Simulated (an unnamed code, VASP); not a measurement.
## Two plane-wave programs on ZrS2

```
Zr S
1.0
     3.60100    0.00000    0.00000
    -1.80050    3.11856    0.00000
     0.00000    0.00000   32.00000
Zr S
1 2
Direct
  0.00000 0.00000 0.50000
  0.33333 0.66667 0.54711
  0.33333 0.66667 0.45289
```

Alike in both runs: task single point; functional PBE; dispersion D3(BJ); k mesh 9 × 9 × 1; occupations gaussian, width 0.02 eV; no spin polarisation.

|  | VASP | unnamed code |
| --- | --- | --- |
| version | VASP 6.6.1 | unnamed code |
| potentials or method | VASP PAW PBE potentials, release 64 (Zr_sv, S), cutoff 400 eV | scalar-relativistic, plane waves, PAW |
| valence electrons in the cell | 24 | 24 |

VASP gave:

```
gap on the k mesh at the Fermi level (eV) : 0.89
least direct gap on the mesh (eV)         : 1.08
rms of the force components (eV/Å)        : 0.387
```

Task: Which values does the unnamed code return?

Result: gap on the k mesh at the Fermi level (eV): 0.88; least direct gap on the mesh (eV): 1.07; rms of the force components (eV/Å): 0.386.

Atom by atom the forces differ by 0.000 eV/Å (rms over components).

How long it took:

- unnamed code: 7.7 s of wall time on 1 thread of an AMD EPYC 7R43 (Zen 3), started by `dft run input.yaml --threads 1 --pin off --max-ram 3072MiB --backend cpu --events-out ev --progress --plain --runs-dir out`.

Each time is that of a single run on a shared host, so it is rough. A run may also have computed things that aren't shown. The unnamed code was a development build.
